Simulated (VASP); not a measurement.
Wanted: the native input for a VASP 6.6.1 run.

| Item | Value |
| --- | --- |
| Task | single point |
| Functional | PBE |
| Potentials or basis | VASP PAW PBE potentials, release 64 (Al, As) |
| Cutoff | 400 eV |
| k mesh | 8 × 6 × 1 |
| Occupations | gaussian, width 0.05 eV |
| Spin | no spin polarisation |
| Dipole correction | yes |
| Further INCAR settings | ALGO = Normal; EDIFF = 1e-06; NBANDS = 36; NELMDL = -8 |

The structure of AlAs lies in POSCAR:

```
AlAs
1.0
    4.0501042805      0.0000000000      0.0000000000
    0.0000000000      5.7277124269      0.0000000000
    0.0000000000      0.0000000000     30.2636545456
Al As
6 6
Direct
    0.0000000000      0.0694981108      0.2096075433
    0.5000000000      0.4880617329      0.2572798183
    0.0000000000     -0.0058922740      0.3275124830
    0.5000000000      0.4932384239      0.3943227875
    0.0000000000     -0.0008369490      0.4592486408
    0.5000000000      0.4650321211      0.5333436783
    0.5000000000      0.2734744431      0.1859626791
    0.0000000000      0.7395210732      0.2606245342
    0.5000000000      0.2466513018      0.3265890300
    0.0000000000      0.7421575754      0.3938432384
    0.5000000000      0.2455799046      0.4618835685
    1.0000000000      0.7441085624      0.5255783036
```

These files were run (other wordings do the same):

INCAR

```
SYSTEM = AlAs
ALGO     = Normal         ! electronic algorithm
DIPOL    = 0.5 0.5 0.361
EDIFF    = 1E-6           ! SCF threshold, eV
ENCUT    = 400            ! plane-wave cutoff, eV
GGA      = PE             ! functional
GGA_COMPAT= .False.      
IDIPOL   = 3            
ISIF     = 2              ! what is computed and relaxed
ISMEAR   = 0              ! smearing method
LASPH    = .True.         ! aspherical terms in the spheres
LCHARG   = .True.         ! write CHGCAR
LDIPOL   = .True.       
LELF     = .True.         ! ELF
LREAL    = .False.        ! projectors in reciprocal space
LVACPOTAV= .True.       
LVHAR    = .True.       
LWAVE    = .False.        ! write WAVECAR
NBANDS   = 36             ! bands
NELM     = 120            ! most SCF steps
NELMDL   = -8           
PREC     = Accurate       ! precision mode
SIGMA    = 0.05           ! smearing width, eV
```

KPOINTS

```
k-points
0
Gamma
  8 6 1
  0 0 0
```

Potentials or basis: VASP PAW PBE potentials, release 64 (Al, As).

Command:

```console
$ cat potpaw_PBE.64/Al/POTCAR potpaw_PBE.64/As/POTCAR > POTCAR
$ mpirun -np 1 vasp_std > vasp.out
```

Results of the run:

| Item | Value |
| --- | --- |
| Largest force | 2.362 eV/Å |
| Band gap on the k mesh | 0.34 eV (least direct gap 0.42 eV) |

Caveat: semilocal functionals underestimate gaps, and a narrow one can read as zero.

It took 13 min on 1 thread of Oxide Virtual Turin-like Processor, with other jobs on the host, peak memory 0.63 GiB.
